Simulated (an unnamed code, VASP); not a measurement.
# Two plane-wave programs on SiC

```
C Si
1.0
     2.49905    2.53213    4.68731
    -2.54464   -2.53334    4.73466
     6.64419   -4.16025    2.31032
C Si
10 10
Direct
  0.20311 0.91204 0.61958
  0.00306 0.39545 0.79243
  0.04035 0.01896 0.94121
  0.69808 0.50838 0.64182
  0.43509 0.52220 0.96166
  0.55731 0.39691 0.80978
  0.00915 0.96293 0.77429
  0.17350 0.87912 0.44890
  0.96869 0.47459 0.64302
  0.98775 0.28845 0.94496
  0.65415 0.05644 0.80404
  0.38388 0.98173 0.23122
  0.23958 0.54288 0.44836
  0.85338 0.97823 0.40361
  0.90174 0.47605 0.14850
  0.54833 0.84038 0.61653
  0.35780 0.85731 0.98389
  0.82559 0.88340 0.14099
  0.66025 0.38495 0.44014
  0.28724 0.38603 0.18046
```

Alike in both runs: functional PBE; k mesh 4 × 4 × 3; occupations gaussian, width 0.1 eV; no spin polarisation.

The unnamed code relaxed the structure, and its values are those at the end. VASP's run is a single point on that final structure, the one shown.

```csv
,VASP,unnamed code
version,VASP 6.6.1,unnamed code
potentials or method,"VASP PAW PBE potentials, release 64 (C, Si)","scalar-relativistic, plane waves, PAW"
plane-wave cutoff (eV),520,420
valence electrons in the cell,80,80
```

The unnamed code gave:

- gap on the k mesh at the Fermi level (eV): 0.64
- least direct gap on the mesh (eV): 0.87
- pressure (GPa): 0.0
- rms of the force components (eV/Å): 0.006

Which values does VASP return?

gap on the k mesh at the Fermi level (eV): 0.64; least direct gap on the mesh (eV): 0.87; pressure (GPa): 0.0; rms of the force components (eV/Å): 0.014.

Time and hardware:

- unnamed code: 6.0 min of wall time on 4 threads of an Arm Neoverse N1, started by `dft run input.yaml --threads 4 --pin off --max-ram 9216MiB --backend cpu --events-out ev --progress --plain --runs-dir out`.

Each run was timed once on a host shared with other jobs, which can slow it. The unnamed code's time covers its whole relaxation, of 18 steps. The unnamed code was a development build. These times show the scale of the cost.
